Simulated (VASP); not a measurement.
Runs of VASP 6.6.1 on Cs. The structure is that of space group P6/mmm (No. 191), or close to it. The cells are those of the table. This isn't the form of Cs at room conditions, which is bcc.

```csv
cell,k mesh,gap on the mesh (eV),pressure (GPa)
"a = 9.247, b = 9.247, c = 5.558 Å, angles 90.0, 90.0, 120.0°, 3 atoms",5 × 5 × 7,none,-0.1
"a = 9.003, b = 9.003, c = 5.411 Å, angles 90.0, 90.0, 120.0°, 3 atoms",5 × 5 × 7,none,0.1
"a = 9.127, b = 9.127, c = 5.486 Å, angles 90.0, 90.0, 120.0°, 3 atoms",5 × 5 × 7,none,0.0
"a = 8.877, b = 8.877, c = 5.335 Å, angles 90.0, 90.0, 120.0°, 3 atoms",5 × 5 × 7,none,0.2
"a = 8.746, b = 8.746, c = 5.257 Å, angles 90.0, 90.0, 120.0°, 3 atoms",5 × 5 × 7,none,(a)
"a = 9.127, b = 9.127, c = 5.486 Å, angles 90.0, 90.0, 120.0°, 3 atoms",5 × 5 × 6,none,0.0
"a = 9.364, b = 9.364, c = 5.628 Å, angles 90.0, 90.0, 120.0°, 3 atoms",5 × 5 × 7,none,-0.1
```

Alike in all rows: task single point; level RPBE; potentials or basis VASP PAW PBE potentials, release 64 (Cs_sv); no spin polarisation; cutoff (eV) 520; smearing fermi-dirac 0.1 eV.

Question: Estimate the missing entries.

Answer: (a) 0.3.

Caveats: the PAW data sets were made with another functional, which shifts forces and pressure a little; spin-orbit coupling is left out, which moves the levels of the heavy elements.

A k mesh can miss the band edges, and the runs leave out spin-orbit coupling on Cs.

A gap of «none» marks levels without a gap at the run's occupations.

Time and hardware: 7 timed runs behind this (RPBE single point; inputs of 3 atoms) took 89 s to 2.3 min of wall time each (median 1.7 min), on one MPI rank of Intel Xeon Platinum 8488C (Sapphire Rapids). Launch command: `mpirun -np 1 vasp_std > vasp.out`. The hosts were shared, so the times are rough.
